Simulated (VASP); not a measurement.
# Mg: single point with PBEsol

Mg:

```
Mg
1.0
     2.68613    0.00000    0.00000
    -1.34307    2.32626    0.00000
     0.00000    0.00000    4.32392
Mg
2
Direct
  0.33333 0.66667 0.25000
  0.66667 0.33333 0.75000
```

* Program: VASP 6.6.1
* Task: single point
* Functional: PBEsol
* Potentials or basis: VASP PAW PBE potentials, release 64 (Mg)
* Cutoff: 520 eV
* k mesh: 15 × 15 × 8
* Occupations: fermi-dirac, width 0.1 eV
* Spin: collinear spin
* Starting moments: [1.0, 2.0] μB
* Dipole correction: no
* Further INCAR settings: ALGO = Normal; EDIFF = 1e-06; NBANDS = 13

```yaml
Pressure: 52.4 GPa
Band_gap_on_the_k_mesh: zero (filled and empty bands overlap)
Net_moment: 0.00 μB per cell
Valence_electrons_inside_the_program's_atomic_spheres: Mg 0.56
```

Stress tensor (GPa, compression positive):
```
52.30  0.00  0.00
 0.00 52.30  0.00
 0.00  0.00 52.46
```

Levels at points of the mesh, in eV from the Fermi level:
Spin up:
| k point | band 1 | band 2 | band 3 | band 4 | band 5 |
| --- | --- | --- | --- | --- | --- |
| (0.00, 0.00, 0.00) | -9.52 | -2.48 | -1.15 | 14.18 | 14.18 |
| (0.00, 0.00, 0.50) | -7.52 | -7.52 | 6.95 | 6.95 | 14.99 |
Spin down:
| k point | band 1 | band 2 | band 3 | band 4 | band 5 | band 6 |
| --- | --- | --- | --- | --- | --- | --- |
| (0.00, 0.00, 0.00) | -9.52 | -2.48 | -1.15 | 14.18 | 14.18 | 15.32 |
| (0.00, 0.00, 0.50) | -7.53 | -7.53 | 6.95 | 6.95 | 14.99 | 14.99 |

It took 50 s on 1 thread of Intel Xeon 8481C, with other jobs on the host, peak memory 0.2 GiB.

Caveat: the cell stands under pressure; the PAW data sets were made with another functional, which shifts forces and pressure a little.
